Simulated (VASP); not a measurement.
Set up this calculation in VASP 6.6.1, as the native input.

```
Task                   : relaxation of cell and atoms
Functional             : PBE
Potentials or basis    : VASP PAW PBE potentials, release 64 (Ba_sv, Y_sv)
Cutoff                 : 600 eV
k mesh                 : 4 × 4 × 4
Occupations            : gaussian, width 0.1 eV
Spin                   : no spin polarisation
Dipole correction      : no
Further INCAR settings : ALGO = Normal; EDIFF = 1e-07; IBRION = 2; EDIFFG = -0.04; NSW = 90; ISIF = 3
```

The structure of BaY lies in POSCAR:

```
BaY
1.0
    0.0000000000      4.1055190176      4.1055190176
    4.1055190176      0.0000000000      4.1055190176
    4.1055190176      4.1055190176      0.0000000000
Ba Y
2 2
Direct
    0.5000000000      0.5000000000      0.5000000000
    0.7500000000      0.7500000000      0.7500000000
    0.0000000000      0.0000000000      0.0000000000
    0.2500000000      0.2500000000      0.2500000000
```

One way to write it, as run:

INCAR

```
PREC     = Accurate       # precision mode
ENCUT    = 600            # plane-wave cutoff, eV
EDIFF    = 1E-7           # SCF threshold, eV
ISMEAR   = 0              # smearing method
SIGMA    = 0.1            # smearing width, eV
LREAL    = F              # projectors in reciprocal space
LASPH    = T              # aspherical terms in the spheres
NELM     = 80             # most SCF steps
ALGO     = Normal         # electronic algorithm
ISIF     = 3              # what is computed and relaxed
LWAVE    = F              # write WAVECAR
LCHARG   = F              # write CHGCAR
GGA      = PE             # functional
IBRION   = 2              # ionic algorithm
NSW      = 90             # ionic steps
EDIFFG   = -0.04          # ionic threshold
```

KPOINTS

```
Automatic mesh
0
Gamma
  4 4 4
```

Potentials or basis: VASP PAW PBE potentials, release 64 (Ba_sv, Y_sv).

Run with:

```sh
$ cat potpaw_PBE.64/Ba_sv/POTCAR potpaw_PBE.64/Y_sv/POTCAR > POTCAR
$ mpirun -np 1 vasp_std > vasp.out
```

It gave:

* Relaxed volume: 43.53 Å³/atom
* Relaxed cell: a = 6.268 Å, b = 6.268 Å, c = 6.268 Å, α = 60.00°, β = 60.00°, γ = 60.00°
* Space group after relaxing (to 0.1 Å): Fd-3m (No. 227)
* Energy gained by relaxing: 162.0 meV/atom
* Ionic steps: 3
* Pressure after relaxing: -0.1 GPa
* Band gap on the k mesh: zero (bands 21 and 22 overlap by 0.19 eV)

Caveat: the volume moved by over 15 % at a fixed basis, so the end points are rough; spin-orbit coupling is left out, which moves the levels of the heavy elements.

Run time: 71 s on 1 thread of Intel(R) Xeon(R) 6975P-C (Granite Rapids), on a shared host, peak memory 0.35 GiB.
